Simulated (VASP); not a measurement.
Input of a VASP 6.6.1 run:

The input INCAR:

```
SYSTEM = SnH3Au
  PREC = Accurate
  ENCUT = 500
  EDIFF = 1E-6
  ISMEAR = 0
  SIGMA = 0.05
  LREAL = .False.
  LASPH = .True.
  NELM = 120
  ALGO = Normal
  ISIF = 2
  LWAVE = .False.
  LCHARG = .False.
  GGA = PS
  NBANDS = 22
  GGA_COMPAT = .False.
```

Contents of KPOINTS:

```
Automatic mesh
0
Gamma
  4 4 4
  0 0 0
```

Contents of POSCAR:

```
SnH3Au
1.0
    4.5610376183      0.0000000000      0.0000000000
    0.0000000000      4.5610376183      0.0000000000
    0.0000000000      0.0000000000      4.5610376183
Au Sn H
1 1 3
Direct
    0.0000000000      0.0000000000      0.0000000000
    0.5000000000      0.5000000000      0.5000000000
    0.5000000000      0.5000000000      0.0000000000
    0.5000000000      0.0000000000      0.5000000000
    0.0000000000      0.5000000000      0.5000000000
```

Potentials or basis: VASP PAW PBE potentials, release 64 (Au, Sn_d, H).

Launch:

```sh
$ cat potpaw_PBE.64/Au/POTCAR potpaw_PBE.64/Sn_d/POTCAR potpaw_PBE.64/H/POTCAR > POTCAR
$ mpirun -np 1 vasp_std > vasp.out
```

**Question.** What does it give for the band gap on the k mesh?

**Answer.** Zero (bands 14 and 15 overlap by 0.91 eV).

**Question.** What does it give for the pressure?

**Answer.** -10.6 GPa.

Caveat: the cell stands under tension; the PAW data sets were made with another functional, which shifts forces and pressure a little; spin-orbit coupling is left out, which moves the levels of the heavy elements.

Run time: the PBEsol single point behind this (5 atoms in its input) took 18 s of wall time on one MPI rank of Intel Xeon Platinum 8259CL (Skylake/Cascade Lake). The host was shared with other jobs.
